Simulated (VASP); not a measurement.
# Al2BAs3 (P6/mmm) in VASP: single point with PBE

Aim: the single point of Al2BAs3 with PBE.

Program: VASP 6.6.1. These are calculated values, not measurements. Logs are shortened: lines on timing, memory, paths and dates and some standing lists are left out, and cuts for length are marked.

### Step 1. The cell of the first run

The structure is hexagonal, space group P6/mmm (No. 191). Conventional cell: a = 6.438 Å, b = 6.438 Å, c = 3.590 Å, α = 90.00°, β = 90.00°, γ = 120.00°. Within 3.4 Å of Al (site symmetry -6m2) lie 6 As at 2.58 Å. B (site symmetry 6/mmm) has 2 B at 3.59 Å and 12 As at 3.69 Å and 6 Al at 3.72 Å within 4.7 Å. Within 3.4 Å of As (site symmetry mmm) lie 4 Al at 2.58 Å and 4 As at 3.22 Å.

The cell was generated, and may not be a known phase.

### Step 2. Single point, PBE

INCAR

```
PREC = Accurate
ENCUT = 500
EDIFF = 1E-6
ISMEAR = 0
SIGMA = 0.1
LREAL = False
LASPH = True
NELM = 120
ALGO = Normal
ISIF = 2
LWAVE = False
LCHARG = True
GGA = PE
LELF = True
LVHAR = True
NBANDS = 21
GGA_COMPAT = False
```

KPOINTS

```
Automatic mesh
0
Gamma
  3 3 6
```

POSCAR

```
Al2BAs3
1.0
    6.4381910312      0.0000000000      0.0000000000
   -3.2190955156      5.5756369874      0.0000000000
    0.0000000000      0.0000000000      3.5897227069
Al B As
2 1 3
Direct
    0.3333333333      0.6666666667      0.0000000000
    0.6666666667      0.3333333333      0.0000000000
    0.0000000000      0.0000000000      0.0000000000
    0.5000000000      0.0000000000      0.5000000000
    0.5000000000      0.5000000000      0.5000000000
    0.0000000000      0.5000000000      0.5000000000
```

Potentials or basis: VASP PAW PBE potentials, release 64 (Al, B, As).

Command:

```sh
$ cat potpaw_PBE.64/Al/POTCAR potpaw_PBE.64/B/POTCAR potpaw_PBE.64/As/POTCAR > POTCAR
$ mpirun -np 1 vasp_std > vasp.out
```

OUTCAR:

```text
PREC = Accurate
   ENCUT = 500
   EDIFF = 1E-6
   ISMEAR = 0
   LREAL = False
   LASPH = True
   NELM = 120
   ISIF = 2
   GGA = PE

 ion  position               nearest neighbor table
   1  0.333  0.667  0.000-   4 2.58   4 2.58   6 2.58   6 2.58   5 2.58   5 2.58
   2  0.667  0.333  0.000-   4 2.58   4 2.58   6 2.58   6 2.58   5 2.58   5 2.58
   3  0.000  0.000  0.000-
   4  0.500  0.000  0.500-   1 2.58   2 2.58   1 2.58   2 2.58
   5  0.500  0.500  0.500-   1 2.58   2 2.58   1 2.58   2 2.58
   6  0.000  0.500  0.500-   1 2.58   2 2.58   1 2.58   2 2.58

  LATTYP: Found a hexagonal cell.
 ALAT       =     6.4381910312
 C/A-ratio  =     0.5575669764

  Lattice vectors:

 A1 = (   6.4381910312,   0.0000000000,   0.0000000000)
 A2 = (  -3.2190955156,   5.5756369874,   0.0000000000)
 A3 = (   0.0000000000,   0.0000000000,   3.5897227069)

Analysis of symmetry for initial positions (statically):
=====================================================================
 Subroutine PRICEL returns:
 Original cell was already a primitive cell.

 Routine SETGRP: Setting up the symmetry group for a
 hexagonal supercell.

 Subroutine GETGRP returns: Found 24 space group operations
 (whereof 24 operations were pure point group operations)
 out of a pool of 24 trial point group operations.

The static configuration has the point symmetry D_6h.

Analysis of symmetry for dynamics (positions and initial velocities):
=====================================================================
 Subroutine PRICEL returns:
 Original cell was already a primitive cell.

 Routine SETGRP: Setting up the symmetry group for a
 hexagonal supercell.

 Subroutine GETGRP returns: Found 24 space group operations
 (whereof 24 operations were pure point group operations)
 out of a pool of 24 trial point group operations.

The dynamic configuration has the point symmetry D_6h.

 Subroutine INISYM returns: Found 24 space group operations
 (whereof 24 operations are pure point group operations),
 and found     1 'primitive' translations

----------------------------------------------------------------------------------------

                                     Primitive cell

  volume of cell :     128.8603

  direct lattice vectors                    reciprocal lattice vectors
     6.438191031  0.000000000  0.000000000     0.155323133  0.089675852  0.000000000
    -3.219095516  5.575636987  0.000000000     0.000000000  0.179351705  0.000000000
     0.000000000  0.000000000  3.589722707     0.000000000  0.000000000  0.278573049

  length of vectors
     6.438191031  6.438191031  3.589722707     0.179351705  0.179351705  0.278573049

  position of ions in fractional coordinates (direct lattice)
     0.333333333  0.666666667  0.000000000
     0.666666667  0.333333333  0.000000000
     0.000000000  0.000000000  0.000000000
     0.500000000  0.000000000  0.500000000
     0.500000000  0.500000000  0.500000000
     0.000000000  0.500000000  0.500000000

  ion indices of the primitive-cell ions
   primitive index   ion index
                 1           1
                 2           2
                 3           3
                 4           4
                 5           5
                 6           6

----------------------------------------------------------------------------------------

 KPOINTS: Automatic mesh

Automatic generation of k-mesh.
 Grid dimensions read from file:
 generate k-points for:    3    3    6

 Generating k-lattice:

  Cartesian coordinates                     Fractional coordinates (reciprocal lattice)
     0.051774378  0.029891951  0.000000000     0.333333333  0.000000000  0.000000000
     0.000000000  0.059783902  0.000000000     0.000000000  0.333333333  0.000000000
     0.000000000  0.000000000  0.046428842     0.000000000  0.000000000  0.166666667

  Length of vectors
     0.059783902  0.059783902  0.046428842

  Shift w.r.t. Gamma in fractional coordinates (k-lattice)
     0.000000000  0.000000000  0.000000000

 Subroutine IBZKPT returns following result:
 ===========================================

 Found     12 irreducible k-points:

 Following reciprocal coordinates:
            Coordinates               Weight
  0.000000  0.000000  0.000000      1.000000
  0.333333  0.000000  0.000000      6.000000
  0.333333  0.333333  0.000000      2.000000
  0.000000  0.000000  0.166667      2.000000
  0.333333  0.000000  0.166667     12.000000
  0.333333  0.333333  0.166667      4.000000
  0.000000  0.000000  0.333333      2.000000
  0.333333  0.000000  0.333333     12.000000
  0.333333  0.333333  0.333333      4.000000
  0.000000  0.000000  0.500000      1.000000
  0.333333  0.000000  0.500000      6.000000
  0.333333  0.333333  0.500000      2.000000
   k-points           NKPTS =     12   k-points in BZ     NKDIM =     12   number of bands    NBANDS=     21
   number of dos      NEDOS =    301   number of ions     NIONS =      6
   total plane-waves  NPLWV =  64512
   dimension x,y,z NGX =    48 NGY =   48 NGZ =   28
   dimension x,y,z NGXF=    96 NGYF=   96 NGZF=   56
   ions per type =               2   1   3
   NGX,Y,Z   is equivalent  to a cutoff of  12.39, 12.39, 12.97 a.u.
   NGXF,Y,Z  is equivalent  to a cutoff of  24.79, 24.79, 25.93 a.u.
 SYSTEM =  unknown system
   PREC   = accura    normal or accurate (medium, high low for compatibility)
   ISTART =      0    job   : 0-new  1-cont  2-samecut
   ICHARG =      2    charge: 1-file 2-atom 10-const
   ISPIN  =      1    spin polarized calculation?
   LNONCOLLINEAR =      F non collinear calculations
   LSORBIT =      F    spin-orbit coupling
   LASPH  =      T    aspherical Exc in radial PAW
   ENCUT  =  500.0 eV  36.75 Ry    6.06 a.u.  11.74 11.74  6.54*2*pi/ulx,y,z
   NELM   =    120;   NELMIN=  2; NELMDL= -5     # of ELM steps
   EDIFF  = 0.1E-05   stopping-criterion for ELM
   LREAL  =      F    real-space projection
   EDIFFG = 0.1E-04   stopping-criterion for IOM
   NSW    =      0    number of steps for IOM
   IBRION =     -1    ionic relax: 0-MD 1-quasi-New 2-CG
   NFREE  =      0    steps in history (QN), initial steepest desc. (CG)
   ISIF   =      2    stress and relaxation
   ISYM   =      2    0-nonsym 1-usesym 2-fastsym
   POTIM  = 0.5000    time-step for ionic-motion
   TEBEG  =    0.0;   TEEND  =   0.0 temperature during run
   PSTRESS=    0.0 pullay stress
   NELECT =      24.0000    total number of electrons
   NUPDOWN=      -1.0000    fix difference up-down
   EMIN   =  10.00;   EMAX   =-10.00  energy-range for DOS
   EFERMI =   0.00;   METHOD = LEGACY
   ISMEAR =     0;   SIGMA  =   0.10  broadening in eV -4-tet -1-fermi 0-gaus
   EFERMI_NEDOS =   21; number of points for ismear=-14 and -15
   IALGO  =     38    algorithm
   IMIX   =      4    mixing-type and parameters
     AMIX     =   0.40;   BMIX     =  1.00
     AMIX_MAG =   1.60;   BMIX_MAG =  1.00
  volume/ion in A,a.u.               =      21.48       144.93
  Fermi-wavevector in a.u.,A,eV,Ry     =   0.934915  1.766733 11.892393  0.874066
  Thomas-Fermi vector in A             =   2.061769
   LORBIT       =      0    0 simple, 1 ext, 2 COOP (PROOUT), +10 PAW based schemes
   GGA     = PE    functional components
   LHFCALC =     F    Hartree Fock is set to
   AEXX    =    0.0000 exact exchange contribution
   IVDW    =     0    specifies the selected vdW correction
   LEPSILON=     F    determine dielectric tensor
   LRPA    =     F    only Hartree local field effects (RPA)
 non-spin polarized calculation
 Gauss-broadening in eV      SIGMA  =   0.10
  energy-cutoff  :      500.00
  volume of cell :      128.86
 maximum number of plane-waves:      3343
 NGX is ok and might be reduce to    48

 number of electron      23.9999999 magnetization

 Free energy of the ion-electron system (eV)
  ---------------------------------------------------
  ext. energy  EPLUGINS =         0.00000000
  ---------------------------------------------------
  free energy    TOTEN  =       -22.52287593 eV

  energy without entropy =      -22.50790253  energy(sigma->0) =      -22.51538923

 E-fermi :   4.0059     XC(G=0):  -9.3077

 val. band max:        3.9635120204   @ k =   0.3333   0.0000   0.3333
 cond. band min:       4.0351960200   @ k =   0.3333   0.3333   0.5000
 fundamental gap:      0.0716839997
 Fermi energy:         4.0058652742

 k-point     1 :       0.0000    0.0000    0.0000
  band No.  band energies     occupation
      1      -9.0551      2.00000
      2      -6.4008      2.00000
      3      -6.4008      2.00000
      4      -3.7011      2.00000
      5      -1.4246      2.00000
      6      -0.0860      2.00000
[... 13 lines left out ...]
     20       8.0849      0.00000
     21       8.0849      0.00000

 k-point     2 :       0.3333    0.0000    0.0000
  band No.  band energies     occupation
      1      -8.7031      2.00000
      2      -7.3758      2.00000
      3      -6.4487      2.00000
      4      -2.4590      2.00000
      5      -1.6846      2.00000
      6       0.6793      2.00000
[... 13 lines left out ...]
     20       8.7375      0.00000
     21       9.0095      0.00000

 k-point     3 :       0.3333    0.3333    0.0000
  band No.  band energies     occupation
      1      -8.1324      2.00000
      2      -8.1324      2.00000
      3      -6.5269      2.00000
      4      -1.8445      2.00000
      5      -0.8450      2.00000
      6      -0.8450      2.00000
[... 13 lines left out ...]
     20      10.2346      0.00000
     21      10.2346      0.00000
[... 169 lines left out ...]
 k-point    11 :       0.3333    0.0000    0.5000
  band No.  band energies     occupation
      1      -7.4455      2.00000
      2      -6.2113      2.00000
      3      -5.4231      2.00000
      4      -3.0834      2.00000
      5      -1.6180      2.00000
      6      -0.8088      2.00000
[... 13 lines left out ...]
     20       9.3343      0.00000
     21      10.0197      0.00000

 k-point    12 :       0.3333    0.3333    0.5000
  band No.  band energies     occupation
      1      -6.9115      2.00000
      2      -6.9115      2.00000
      3      -5.4711      2.00000
      4      -2.3914      2.00000
      5      -2.3914      2.00000
      6      -1.2623      2.00000
[... 13 lines left out ...]
     20       8.3636      0.00000
     21       9.7707      0.00000

------------------------ aborting loop because EDIFF is reached ----------------------------------------

  FORCE on cell =-STRESS in cart. coord.  units (eV):
  Direction    XX          YY          ZZ          XY          YZ          ZX
  --------------------------------------------------------------------------------------
  -------------------------------------------------------------------------------------
  Total        0.2489763      0.2489763      0.3252550      0.0000000      0.0000000      0.0000000
  in kB        3.0956324      3.0956324      4.0440383      0.0000000      0.0000000      0.0000000
  external PRESSURE =       3.4117677 kB  Pullay stress =       0.0000000 kB

 VOLUME and BASIS-vectors are now :
 -----------------------------------------------------------------------------
  energy-cutoff  :      500.00
  volume of cell :      128.86
      direct lattice vectors                 reciprocal lattice vectors
     6.438191031  0.000000000  0.000000000     0.155323133  0.089675852  0.000000000
    -3.219095516  5.575636987  0.000000000     0.000000000  0.179351705  0.000000000
     0.000000000  0.000000000  3.589722707     0.000000000  0.000000000  0.278573049

 POSITION                                       TOTAL-FORCE (eV/Angst)
 -----------------------------------------------------------------------------------
     -0.00000      3.71709      0.00000        -0.000000     -0.000000      0.000000
      3.21910      1.85855      0.00000         0.000000      0.000000      0.000000
      0.00000      0.00000      0.00000         0.000000      0.000000      0.000000
      3.21910      0.00000      1.79486         0.000000      0.000000      0.000000
      1.60955      2.78782      1.79486         0.000000      0.000000      0.000000
     -1.60955      2.78782      1.79486         0.000000      0.000000      0.000000
 -----------------------------------------------------------------------------------
    total drift:                               -0.000000      0.000000     -0.000000

  FREE ENERGIE OF THE ION-ELECTRON SYSTEM (eV)
  ---------------------------------------------------
  free  energy   TOTEN  =       -22.5228759257 eV

  energy  without entropy=      -22.5079025294  energy(sigma->0) =      -22.51538923
```

Wall time 36 s (1 thread of Intel Xeon (Emerald Rapids), shared host); peak memory 0.24 GiB.

Results:

```
Free energy            : -22.5229 eV
Pressure               : 0.3 GPa
Band gap on the k mesh : zero (bands 12 and 13 overlap by 1.50 eV)
```

Stress tensor (GPa, compression positive):
```
0.31 0.00 0.00
0.00 0.31 0.00
0.00 0.00 0.40
```

Caveat: the k points lie up to 0.38 Å⁻¹ apart, too coarse for converged energies and pressures of a metal.

The gap in the log of VASP goes by the Fermi energy; the results here count the filled bands.